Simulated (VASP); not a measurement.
# Ni (C2/c) in VASP: single point with RPBE

Aim: the single point of Ni with RPBE.

Everything below comes from runs of VASP 6.6.1. Logs are shortened: lines on timing, memory, paths and dates and some standing lists are left out, and cuts for length are marked.

### 1 The cell of the first run

The typed cell holds 2 atoms: a = 4.382 Å, b = 4.382 Å, c = 2.512 Å, α = 97.88°, β = 97.88°, γ = 147.42°.

### 2 Single point, RPBE

Input file INCAR:

```
SYSTEM = Ni
  PREC = Accurate
  ENCUT = 520
  EDIFF = 1E-6
  ISMEAR = -1
  SIGMA = 0.1
  LREAL = .FALSE.
  LASPH = .TRUE.
  NELM = 80
  ALGO = Normal
  ISIF = 2
  LWAVE = .FALSE.
  LCHARG = .FALSE.
  GGA = RP
  ISYM = 0
  NBANDS = 17
```

Input file KPOINTS:

```
regular mesh
0
G
  15 15 10
  0 0 0
```

Input file POSCAR:

```
Ni
1.0
   -2.9738389482      2.9741496474      1.2289300711
    2.9741496474     -2.9738389482      1.2289300711
    1.5494116139      1.5494116139     -1.2283610250
Ni
2
Direct
    0.0000228530      0.9999771470      0.0000000000
    0.7499771470      0.2500228530      0.5000000000
```

Potentials or basis: VASP PAW PBE potentials, release 64 (Ni).

Run with:

```sh
$ cat potpaw_PBE.64/Ni/POTCAR > POTCAR
$ mpirun -np 1 vasp_std > vasp.out
```

OUTCAR:

```text
SYSTEM = Ni
   PREC = Accurate
   ENCUT = 520
   EDIFF = 1E-6
   ISMEAR = -1
   LREAL = .FALSE.
   LASPH = .TRUE.
   NELM = 80
   ISIF = 2
   GGA = RP
   ISYM = 0

 ion  position               nearest neighbor table
   1  0.000  1.000  0.000-   2 2.45   2 2.45   2 2.45   2 2.45   2 3.00   2 3.00   2 3.00   2 3.00

   2  0.750  0.250  0.500-   1 2.45   1 2.45   1 2.45   1 2.45   1 3.00   1 3.00   1 3.00   1 3.00

IMPORTANT INFORMATION: All symmetrisations will be switched off!
NOSYMM: (Re-)initialisation of all symmetry stuff for point group C_1.

----------------------------------------------------------------------------------------

                                     Primitive cell

  volume of cell :      22.6536

  direct lattice vectors                    reciprocal lattice vectors
    -2.973838948  2.974149647  1.228930071     0.077198668  0.245322729  0.406817205
     2.974149647 -2.973838948  1.228930071     0.245322729  0.077198668  0.406817205
     1.549411614  1.549411614 -1.228361025     0.322670807  0.322670807 -0.000081578

  length of vectors
     4.381729491  4.381729491  2.512015825     0.481293168  0.481293168  0.456325439

  position of ions in fractional coordinates (direct lattice)
     0.000022853  0.999977147  0.000000000
     0.749977147  0.250022853  0.500000000

  ion indices of the primitive-cell ions
   primitive index   ion index
                 1           1
                 2           2

----------------------------------------------------------------------------------------

 KPOINTS: regular mesh

Automatic generation of k-mesh.
 Grid dimensions read from file:
 generate k-points for:   15   15   10

 Generating k-lattice:

  Cartesian coordinates                     Fractional coordinates (reciprocal lattice)
     0.005146578  0.016354849  0.027121147     0.066666667  0.000000000  0.000000000
     0.016354849  0.005146578  0.027121147     0.000000000  0.066666667  0.000000000
     0.032267081  0.032267081 -0.000008158    -0.000000000 -0.000000000  0.100000000

  Length of vectors
     0.032086211  0.032086211  0.045632544

  Shift w.r.t. Gamma in fractional coordinates (k-lattice)
     0.000000000  0.000000000  0.000000000

 Subroutine IBZKPT returns following result:
 ===========================================

 Found   1126 irreducible k-points:

 Following reciprocal coordinates:
            Coordinates               Weight
[... 35 lines left out ...]
   ISTART =      0    job   : 0-new  1-cont  2-samecut
   ICHARG =      2    charge: 1-file 2-atom 10-const
   ISPIN  =      1    spin polarized calculation?
   LNONCOLLINEAR =      F non collinear calculations
   LSORBIT =      F    spin-orbit coupling
   LASPH  =      T    aspherical Exc in radial PAW
   ENCUT  =  520.0 eV  38.22 Ry    6.18 a.u.   8.15  8.15  4.67*2*pi/ulx,y,z
   NELM   =     80;   NELMIN=  2; NELMDL= -5     # of ELM steps
   EDIFF  = 0.1E-05   stopping-criterion for ELM
   LREAL  =      F    real-space projection
   EDIFFG = 0.1E-04   stopping-criterion for IOM
   NSW    =      0    number of steps for IOM
   IBRION =     -1    ionic relax: 0-MD 1-quasi-New 2-CG
   NFREE  =      0    steps in history (QN), initial steepest desc. (CG)
   ISIF   =      2    stress and relaxation
   ISYM   =      0    0-nonsym 1-usesym 2-fastsym
   POTIM  = 0.5000    time-step for ionic-motion
   TEBEG  =    0.0;   TEEND  =   0.0 temperature during run
   PSTRESS=    0.0 pullay stress
   NELECT =      20.0000    total number of electrons
   NUPDOWN=      -1.0000    fix difference up-down
   EMIN   =  10.00;   EMAX   =-10.00  energy-range for DOS
   EFERMI =   0.00;   METHOD = LEGACY
   ISMEAR =    -1;   SIGMA  =   0.10  broadening in eV -4-tet -1-fermi 0-gaus
   EFERMI_NEDOS =   21; number of points for ismear=-14 and -15
   IALGO  =     38    algorithm
   IMIX   =      4    mixing-type and parameters
     AMIX     =   0.40;   BMIX     =  1.00
     AMIX_MAG =   1.60;   BMIX_MAG =  1.00
  volume/ion in A,a.u.               =      11.33        76.44
  Fermi-wavevector in a.u.,A,eV,Ry     =   1.570504  2.967822 33.558522  2.466482
  Thomas-Fermi vector in A             =   2.672227
   LORBIT       =      0    0 simple, 1 ext, 2 COOP (PROOUT), +10 PAW based schemes
   GGA     = RP    functional components
   LHFCALC =     F    Hartree Fock is set to
   AEXX    =    0.0000 exact exchange contribution
   IVDW    =     0    specifies the selected vdW correction
   LEPSILON=     F    determine dielectric tensor
   LRPA    =     F    only Hartree local field effects (RPA)
 non-spin polarized calculation
  energy-cutoff  :      520.00
  volume of cell :       22.65
 maximum number of plane-waves:       622
 NGX is ok and might be reduce to    36
   NGX = 17   NGY = 17   NGZ =  9

 number of electron      19.9999989 magnetization

 Free energy of the ion-electron system (eV)
  ---------------------------------------------------
  ext. energy  EPLUGINS =         0.00000000
  ---------------------------------------------------
  free energy    TOTEN  =        -9.74261940 eV

  energy without entropy =       -9.56939717  energy(sigma->0) =       -9.65600828

 E-fermi :   8.8115     XC(G=0): -12.8849

 val. band max:        8.8112947572   @ k =  -0.2000   0.4667   0.1000
 cond. band min:       8.8123295551   @ k =  -0.2667   0.2667   0.0000
 fundamental gap:      0.0010347979
 Fermi energy:         8.8115014951

 k-point     1 :       0.0000    0.0000    0.0000
  band No.  band energies     occupation
      1       0.2325      2.00000
      2       4.5892      2.00000
      3       6.6574      2.00000
      4       6.9504      2.00000
      5       7.3300      2.00000
      6       7.3471      2.00000
[... 457 lines left out ...]
      4       6.5299      2.00000
      5       6.9549      2.00000
      6       7.4660      2.00000
[... 9 lines left out ...]
     16      25.2533      0.00000
     17      28.2961      0.00000

 [... further k-points ...]
[... 5 lines left out ...]
  --------------------------------------------------------------------------------------
  -------------------------------------------------------------------------------------
  Total        0.0136004      0.0135979      0.0031271      0.0093252      0.0007429      0.0007437
  in kB        0.9618906      0.9617096      0.2211636      0.6595274      0.0525406      0.0526004
  external PRESSURE =       0.7149213 kB  Pullay stress =       0.0000000 kB

 VOLUME and BASIS-vectors are now :
 -----------------------------------------------------------------------------
  energy-cutoff  :      520.00
  volume of cell :       22.65
      direct lattice vectors                 reciprocal lattice vectors
    -2.973838948  2.974149647  1.228930071     0.077198668  0.245322729  0.406817205
     2.974149647 -2.973838948  1.228930071     0.245322729  0.077198668  0.406817205
     1.549411614  1.549411614 -1.228361025     0.322670807  0.322670807 -0.000081578

 POSITION                                       TOTAL-FORCE (eV/Angst)
 -----------------------------------------------------------------------------------
      2.97401     -2.97370      1.22893         0.000055     -0.000056      0.000001
     -0.71200      2.26172      0.61475        -0.000055      0.000056     -0.000001
 -----------------------------------------------------------------------------------
    total drift:                               -0.000003      0.000003      0.000001

  FREE ENERGIE OF THE ION-ELECTRON SYSTEM (eV)
  ---------------------------------------------------
  free  energy   TOTEN  =        -9.7426193975 eV

  energy  without entropy=       -9.5693971678  energy(sigma->0) =       -9.65600828
```

OSZICAR:

```text
N       E                     dE             d eps       ncg     rms          rms(c)
DAV:   1     0.903185050655E+02    0.90319E+02   -0.93305E+03 40212   0.166E+03
DAV:   2    -0.839178607486E+01   -0.98710E+02   -0.92810E+02 38461   0.254E+02
DAV:   3    -0.115225948497E+02   -0.31308E+01   -0.30558E+01 43294   0.602E+01
DAV:   4    -0.115625022682E+02   -0.39907E-01   -0.39888E-01 48468   0.572E+00
DAV:   5    -0.115633328672E+02   -0.83060E-03   -0.83056E-03 43427   0.740E-01    0.127E+01
DAV:   6    -0.104110791466E+02    0.11523E+01   -0.10082E+01 39854   0.668E+01    0.844E+00
DAV:   7    -0.977150991372E+01    0.63957E+00   -0.22208E+00 39923   0.283E+01    0.234E+00
DAV:   8    -0.974563229955E+01    0.25878E-01   -0.14743E-02 58347   0.195E+00    0.697E-01
DAV:   9    -0.974537659788E+01    0.25570E-03   -0.11707E-02 57878   0.180E+00    0.726E-01
DAV:  10    -0.974259349385E+01    0.27831E-02   -0.65520E-03 57613   0.140E+00    0.787E-02
DAV:  11    -0.974262015015E+01   -0.26656E-04   -0.14567E-04 40309   0.127E-01    0.388E-02
DAV:  12    -0.974261939752E+01    0.75264E-06   -0.45471E-06 47904   0.254E-02
   1 F= -.97426194E+01 E0= -.96560083E+01  d E =-.173222E+00
```

Wall time 14 min (1 thread of Oxide Virtual Turin-like, shared host); peak memory 0.43 GiB.

Results:

| Item | Value |
| --- | --- |
| Free energy | -9.7426 eV |
| Pressure | 0.1 GPa |
| Band gap on the k mesh | zero (band 10 reaches 8.99 eV, above the bottom of band 11 at 8.31 eV) |

Stress tensor (GPa, compression positive):
```
0.10 0.07 0.01
0.07 0.10 0.01
0.01 0.01 0.02
```

Caveat: the PAW data sets were made with another functional, which shifts forces and pressure a little; the run has no spin polarisation. Spin polarisation is off, so any magnetic state and its effect on volume and gap are missing.
